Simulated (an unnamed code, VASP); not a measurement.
## K2H in VASP and in the unnamed code

Contents of INCAR:

```
SYSTEM = K2H
  PREC = Accurate
  ENCUT = 600
  EDIFF = 1E-6
  ISMEAR = 0
  SIGMA = 0.1
  LREAL = .FALSE.
  LASPH = .TRUE.
  NELM = 60
  ALGO = Normal
  ISIF = 3
  LWAVE = .FALSE.
  LCHARG = .FALSE.
  GGA = PE
  IBRION = 2
  NSW = 90
  EDIFFG = -0.04
```

Contents of KPOINTS:

```
regular mesh
0
G
  6 6 4
  0 0 0
```

POSCAR

```
K2H
1.0
    4.3012605061      0.0000000000      0.0000000000
   -2.1506302530      3.7250008666      0.0000000000
    0.0000000000      0.0000000000      4.6442181544
K H
2 1
Direct
    0.3333333333      0.6666666667      0.5000000000
    0.6666666667      0.3333333333      0.5000000000
    0.0000000000      0.0000000000      0.0000000000
```

Input for the unnamed code:

```yaml
crystal:
  lattice:
    - [4.3012605061, 0.0, 0.0]
    - [-2.150630253, 3.7250008666, 0.0]
    - [0.0, 0.0, 4.6442181544]
  atoms:
    - { symbol: K, position: [0.3333333333, 0.6666666667, 0.5] }
    - { symbol: K, position: [0.6666666667, 0.3333333333, 0.5] }
    - { symbol: H, position: [0.0, 0.0, 0.0] }
basis:
  ecutwfc: 420
kpoints:
  mp_grid: { grid: [6, 6, 4] }
hamiltonian:
  xc: pbe
scf:
  occupations: { method: gaussian, width: 0.1 }
  lower_state_search: "off"
output:
  forces: true
  stress: true
  eigenvalues: true
relax:
  adjacent_minimum: "off"
  f_tol: 0.04
  max_steps: 70
  cell: { stress_tol: 0.4 }
```

Alike in both runs: task relaxation of cell and atoms; functional PBE; k mesh 6 × 6 × 4; occupations gaussian, width 0.1 eV; no spin polarisation.

|  | VASP | unnamed code |
| --- | --- | --- |
| version | VASP 6.6.1 | unnamed code |
| potentials or method | VASP PAW PBE potentials, release 64 (K_sv, H) | scalar-relativistic, plane waves, PAW |
| plane-wave cutoff (eV) | 600 | 420 |
| valence electrons in the cell | 19 | 19 |

VASP gave:

| Quantity | Value |
| --- | --- |
| gap on the k mesh at the Fermi level, each at its own relaxed structure (eV) | none |
| relaxed volume (Å³/atom) | 40.96 |
| relaxed length of the cell vector where the two differ most in proportion (Å) | 3.984 |

Question: Which values does the unnamed code return?

Answer: gap on the k mesh at the Fermi level, each at its own relaxed structure (eV): none; relaxed volume (Å³/atom): 40.15; relaxed length of the cell vector where the two differ most in proportion (Å): 3.956.

A gap of «none» marks a metal or a gap that the smearing closes.

Noted on VASP's run: the volume moved by over 15 %.

Run times:

- unnamed code: 18 s of wall time on 1 thread of an Arm Neoverse V2, started by `dft run input.yaml --threads 1 --pin off --max-ram 2560MiB --backend cpu --events-out ev --progress --plain --runs-dir out`.

Each run was timed once on a host shared with other jobs, which can slow it. The unnamed code's time covers its whole relaxation, of 11 steps. The unnamed code was a development build.
